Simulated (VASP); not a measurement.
AlN, 4 atoms in the cell. It takes space group P6_3mc (No. 186, hexagonal). The conventional cell has a = 3.113 Å, b = 3.113 Å, c = 4.981 Å, α = 90.00°, β = 90.00°, γ = 120.00°. Within 2.5 Å of Al (site symmetry 3m) lie 4 N at 1.89 Å. Within 2.5 Å of N (site symmetry 3m) lie 4 Al at 1.89 Å. 

| Quantity | Value |
| --- | --- |
| Program | VASP 6.6.1 |
| Task | single point |
| Functional | PBE |
| Potentials or basis | VASP PAW PBE potentials, release 64 (Al, N) |
| Cutoff | 600 eV |
| k mesh | 6 × 6 × 4 |
| Occupations | gaussian, width 0.01 eV |
| Spin | no spin polarisation |
| Dipole correction | no |
| Further INCAR settings | ALGO = Normal; EDIFF = 1e-06; NBANDS = 16 |

Potentials or basis: VASP PAW PBE potentials, release 64 (Al, N).

The run is started by

```console
$ cat potpaw_PBE.64/Al/POTCAR potpaw_PBE.64/N/POTCAR > POTCAR
$ mpirun -np 1 vasp_std > vasp.out
```

Hardware: 1 thread of Intel Xeon 8481C, with other jobs on the host.

Problem. Estimate the wall time of this run.

Solution. It took 36 s on 1 thread of Intel Xeon 8481C, on a shared host, peak memory 0.17 GiB. Counts: scf iterations 13, k points 21.
